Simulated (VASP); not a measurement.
# Os (P6_3/mmc) in VASP: a series of runs

Os is run at these levels: PBEsol; tasks: single point.

All numbers are computed with VASP 6.6.1; they aren't measurements. Logs are shortened: lines on timing, memory, paths and dates and some standing lists are left out, and cuts for length are marked.

**1. The cell of the first run**

Symmetry: P6_3/mmc, No. 194, hexagonal system. The conventional cell has a = 2.734 Å, b = 2.734 Å, c = 4.449 Å, α = 90.00°, β = 90.00°, γ = 120.00°. Within 3.6 Å of Os (site symmetry -6m2) lie 12 Os at 2.73 Å.

**2. Single point, PBEsol (zz strain of +3 %)**

INCAR reads:

```
ALGO     = Normal         # electronic algorithm
EDIFF    = 1E-6           # SCF threshold, eV
ENCUT    = 600            # plane-wave cutoff, eV
GGA      = PS             # functional
GGA_COMPAT= F            
ISIF     = 2              # what is computed and relaxed
ISMEAR   = -1             # smearing method
LASPH    = T              # aspherical terms in the spheres
LCHARG   = F              # write CHGCAR
LREAL    = F              # projectors in reciprocal space
LWAVE    = F              # write WAVECAR
NBANDS   = 15             # bands
NELM     = 120            # most SCF steps
PREC     = Accurate       # precision mode
SIGMA    = 0.05           # smearing width, eV
```

KPOINTS reads:

```
k-points
0
Gamma
  15 15 9
```

POSCAR reads:

```
Os
1.0
    2.7340999755      0.0000000000      0.0000000000
   -1.3670499878      2.3678000353      0.0000000000
    0.0000000000      0.0000000000      4.4492910000
Os
2
Direct
    0.3333333333      0.6666666667      0.2500000000
    0.6666666667      0.3333333333      0.7500000000
```

Potentials or basis: VASP PAW PBE potentials, release 64 (Os).

Launch:

```bash
> cat potpaw_PBE.64/Os/POTCAR > POTCAR
> mpirun -np 1 vasp_std > vasp.out
```

OUTCAR:

```text
EDIFF = 1E-6
   ENCUT = 600
   GGA = PS
   ISIF = 2
   ISMEAR = -1
   LASPH = T
   LREAL = F
   NELM = 120
   PREC = Accurate

 ion  position               nearest neighbor table
   1  0.333  0.667  0.250-   2 2.73   2 2.73   2 2.73   2 2.73   2 2.73   2 2.73
   2  0.667  0.333  0.750-   1 2.73   1 2.73   1 2.73   1 2.73   1 2.73   1 2.73

  LATTYP: Found a hexagonal cell.
 ALAT       =     2.7340999755
 C/A-ratio  =     1.6273329578

  Lattice vectors:

 A1 = (   2.7340999755,   0.0000000000,   0.0000000000)
 A2 = (  -1.3670499878,   2.3678000353,   0.0000000000)
 A3 = (   0.0000000000,   0.0000000000,   4.4492910000)

Analysis of symmetry for initial positions (statically):
=====================================================================
 Subroutine PRICEL returns:
 Original cell was already a primitive cell.

 Routine SETGRP: Setting up the symmetry group for a
 hexagonal supercell.

 Subroutine GETGRP returns: Found 24 space group operations
 (whereof 12 operations were pure point group operations)
 out of a pool of 24 trial point group operations.

The static configuration has the point symmetry D_3d.
 The point group associated with its full space group is D_6h.

Analysis of symmetry for dynamics (positions and initial velocities):
=====================================================================
 Subroutine PRICEL returns:
 Original cell was already a primitive cell.

 Routine SETGRP: Setting up the symmetry group for a
 hexagonal supercell.

 Subroutine GETGRP returns: Found 24 space group operations
 (whereof 12 operations were pure point group operations)
 out of a pool of 24 trial point group operations.

The dynamic configuration has the point symmetry D_3d.
 The point group associated with its full space group is D_6h.

 Subroutine INISYM returns: Found 24 space group operations
 (whereof 12 operations are pure point group operations),
 and found     1 'primitive' translations

----------------------------------------------------------------------------------------

                                     Primitive cell

  volume of cell :      28.8038

  direct lattice vectors                    reciprocal lattice vectors
     2.734099975  0.000000000  0.000000000     0.365751073  0.211166481  0.000000000
    -1.367049988  2.367800035  0.000000000     0.000000000  0.422332961  0.000000000
     0.000000000  0.000000000  4.449291000     0.000000000  0.000000000  0.224754910

  length of vectors
     2.734099975  2.734099976  4.449291000     0.422332961  0.422332961  0.224754910

[... 91 lines left out ...]
   NELECT =      16.0000    total number of electrons
   NUPDOWN=      -1.0000    fix difference up-down
   EMIN   =  10.00;   EMAX   =-10.00  energy-range for DOS
   EFERMI =   0.00;   METHOD = LEGACY
   ISMEAR =    -1;   SIGMA  =   0.05  broadening in eV -4-tet -1-fermi 0-gaus
   EFERMI_NEDOS =   21; number of points for ismear=-14 and -15
   IALGO  =     38    algorithm
   IMIX   =      4    mixing-type and parameters
     AMIX     =   0.40;   BMIX     =  1.00
     AMIX_MAG =   1.60;   BMIX_MAG =  1.00
  volume/ion in A,a.u.               =      14.40        97.19
  Fermi-wavevector in a.u.,A,eV,Ry     =   1.345751  2.543101 24.640778  1.811046
  Thomas-Fermi vector in A             =   2.473639
   LORBIT       =      0    0 simple, 1 ext, 2 COOP (PROOUT), +10 PAW based schemes
   GGA     = PS    functional components
   LHFCALC =     F    Hartree Fock is set to
   AEXX    =    0.0000 exact exchange contribution
   IVDW    =     0    specifies the selected vdW correction
   LEPSILON=     F    determine dielectric tensor
   LRPA    =     F    only Hartree local field effects (RPA)
 non-spin polarized calculation
  energy-cutoff  :      600.00
  volume of cell :       28.80
 maximum number of plane-waves:       990
 NGX is ok and might be reduce to    24

 number of electron      16.0000002 magnetization

 Free energy of the ion-electron system (eV)
  ---------------------------------------------------
  ext. energy  EPLUGINS =         0.00000000
  ---------------------------------------------------
  free energy    TOTEN  =       -24.42032276 eV

  energy without entropy =      -24.41129011  energy(sigma->0) =      -24.41580643

 E-fermi :   8.8501     XC(G=0): -13.9886

 val. band max:        8.8495962523   @ k =   0.1333  -0.0000   0.3333
 cond. band min:       8.8616268880   @ k =   0.2667  -0.0000   0.0000
 fundamental gap:      0.0120306357
 Fermi energy:         8.8501011448

 k-point     1 :       0.0000    0.0000    0.0000
  band No.  band energies     occupation
      1      -1.8608      2.00000
      2       1.2711      2.00000
      3       5.8484      2.00000
      4       5.9738      2.00000
      5       5.9738      2.00000
      6       6.7007      2.00000
      7       6.7007      2.00000
      8       7.6308      2.00000
      9       7.6308      2.00000
     10       8.5434      1.99567
     11      10.4997      0.00000
     12      10.4997      0.00000
     13      17.1826      0.00000
     14      23.0719      0.00000
[... 401 lines left out ...]
      2       3.0342      2.00000
      3       3.0350      2.00000
      4       5.1031      2.00000
      5       5.3893      2.00000
      6       5.9080      2.00000
      7       7.1270      2.00000
      8      10.1219      0.00000
      9      10.7287      0.00000
     10      10.7619      0.00000
     11      14.0172      0.00000
     12      14.6602      0.00000
     13      17.1311      0.00000
     14      19.9118      0.00000
     15      22.0549      0.00000

 [... further k-points ...]

------------------------ aborting loop because EDIFF is reached ----------------------------------------

  FORCE on cell =-STRESS in cart. coord.  units (eV):
  Direction    XX          YY          ZZ          XY          YZ          ZX
  --------------------------------------------------------------------------------------
  -------------------------------------------------------------------------------------
  Total       -1.5541611     -1.5541611     -4.5621576      0.0000000      0.0000000      0.0000000
  in kB      -86.4482856    -86.4482856   -253.7643701      0.0000000      0.0000000      0.0000000
  external PRESSURE =    -142.2203137 kB  Pullay stress =       0.0000000 kB

 VOLUME and BASIS-vectors are now :
 -----------------------------------------------------------------------------
  energy-cutoff  :      600.00
  volume of cell :       28.80
      direct lattice vectors                 reciprocal lattice vectors
     2.734099975  0.000000000  0.000000000     0.365751073  0.211166481  0.000000000
    -1.367049988  2.367800035  0.000000000     0.000000000  0.422332961  0.000000000
     0.000000000  0.000000000  4.449291000     0.000000000  0.000000000  0.224754910

 POSITION                                       TOTAL-FORCE (eV/Angst)
 -----------------------------------------------------------------------------------
     -0.00000      1.57853      1.11232         0.000000      0.000000      0.000000
      1.36705      0.78927      3.33697         0.000000      0.000000      0.000000
 -----------------------------------------------------------------------------------
    total drift:                               -0.000000      0.000000     -0.000000

  FREE ENERGIE OF THE ION-ELECTRON SYSTEM (eV)
  ---------------------------------------------------
  free  energy   TOTEN  =       -24.4203227566 eV

  energy  without entropy=      -24.4112901118  energy(sigma->0) =      -24.41580643
```

OSZICAR:

```text
N       E                     dE             d eps       ncg     rms          rms(c)
DAV:   1     0.112754795616E+03    0.11275E+03   -0.80225E+03  4050   0.115E+03
DAV:   2    -0.202295594985E+02   -0.13298E+03   -0.11601E+03  4064   0.339E+02
DAV:   3    -0.259699734150E+02   -0.57404E+01   -0.55026E+01  5534   0.629E+01
DAV:   4    -0.260190225998E+02   -0.49049E-01   -0.48922E-01  4372   0.611E+00
DAV:   5    -0.260192902999E+02   -0.26770E-03   -0.26769E-03  5562   0.418E-01    0.226E+01
DAV:   6    -0.247623323380E+02    0.12570E+01   -0.11476E+00  5121   0.920E+00    0.967E+00
DAV:   7    -0.244298070933E+02    0.33253E+00   -0.68151E-01  5233   0.697E+00    0.504E-01
DAV:   8    -0.244233103294E+02    0.64968E-02   -0.65687E-03  4162   0.605E-01    0.301E-01
DAV:   9    -0.244203219805E+02    0.29883E-02   -0.14517E-03  4904   0.402E-01    0.558E-02
DAV:  10    -0.244203482264E+02   -0.26246E-04   -0.60020E-05  5282   0.696E-02    0.126E-02
DAV:  11    -0.244203231187E+02    0.25108E-04   -0.55869E-06  4589   0.247E-02    0.148E-03
DAV:  12    -0.244203227566E+02    0.36210E-06   -0.10219E-07  2935   0.311E-03
   1 F= -.24420323E+02 E0= -.24415806E+02  d E =-.903264E-02
```

Wall time 34 s (1 thread of Intel Xeon 8481C, shared host); peak memory 0.2 GiB.

What came out:

```
Free energy            : -24.4203 eV
Pressure               : -14.2 GPa
Band gap on the k mesh : zero (bands 8 and 9 overlap by 3.85 eV)
```

Caveat: the cell differs from its parent crystal (zz strain of +3 %); the stress differs along the axes, from -25 to -9 GPa; the PAW data sets were made with another functional, which shifts forces and pressure a little; spin-orbit coupling is left out, which moves the levels of the heavy elements.

(Part 1 of 3 ends here.)

The gap in the log of VASP goes by the Fermi energy; the results here count the filled bands.